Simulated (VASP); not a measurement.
Rh:

```
Rh
1.0
     0.00000    2.64786    2.64786
     2.64786    0.00000    2.64786
     2.64786    2.64786    0.00000
Rh
2
Direct
  0.12500 0.12500 0.12500
  0.87500 0.87500 0.87500
```

This isn't the form of Rh at room conditions, which is fcc.

* Program: VASP 6.6.1
* Task: relaxation of cell and atoms
* Functional: r2SCAN
* Potentials or basis: VASP PAW PBE potentials, release 64 (Rh_pv)
* Cutoff: 600 eV
* k mesh: 10 × 10 × 10
* Occupations: fermi-dirac, width 0.05 eV
* Spin: collinear spin, ferromagnetic start
* Starting moments: [1.0, 1.0] μB

At the start: pressure 17.7 GPa; volume 18.56 Å³/atom.

Question: How do energy, volume and symmetry change on relaxing?

Answer: Over 17 steps the energy falls by 94.7 meV/atom and the volume is 20.45 Å³/atom (+10.1 %); space group Fd-3m (No. 227, to 0.1 Å) before and after; moment 0.00 μB per cell.

Step by step:
```tsv
step	energy change (eV)	largest force (eV/Å)	pressure (GPa)	volume (Å³)
1	0.0000	0.0000	17.71	37.13
2	0.3393	0.0000	-16.64	49.28
3	-0.1888	0.0000	-0.81	41.13
4	-0.1894	0.0000	-0.10	40.93
5	-0.1893	0.0000	0.18	40.86
6	-0.1893	0.0000	0.16	40.86
7	-0.1893	0.0000	0.16	40.86
8	-0.1893	0.0000	0.16	40.86
9	-0.1893	0.0000	0.16	40.86
10	-0.1893	0.0000	0.16	40.86
11	-0.1893	0.0000	0.15	40.86
12	-0.1893	0.0000	0.15	40.86
13	-0.1893	0.0000	0.14	40.86
14	-0.1893	0.0000	0.15	40.87
15	-0.1894	0.0000	0.14	40.87
16	-0.1894	0.0000	0.11	40.88
17	-0.1894	0.0000	0.07	40.90
```

Final structure:
```
CELL_PARAMETERS angstrom
0.00000 2.73457 2.73457
2.73457 0.00000 2.73457
2.73457 2.73457 0.00000
ATOMIC_POSITIONS crystal
Rh 0.12500 0.12500 0.12500
Rh 0.87500 0.87500 0.87500
```

Caveat: the PAW data sets were made with another functional, which shifts forces and pressure a little.

Cost: the r2SCAN cell relaxation behind this (2 atoms in its input) took 24 min of wall time on one MPI rank of Intel Xeon Platinum 8488C (Sapphire Rapids). Command: `mpirun -np 1 vasp_std > vasp.out`. The host was shared with other jobs.
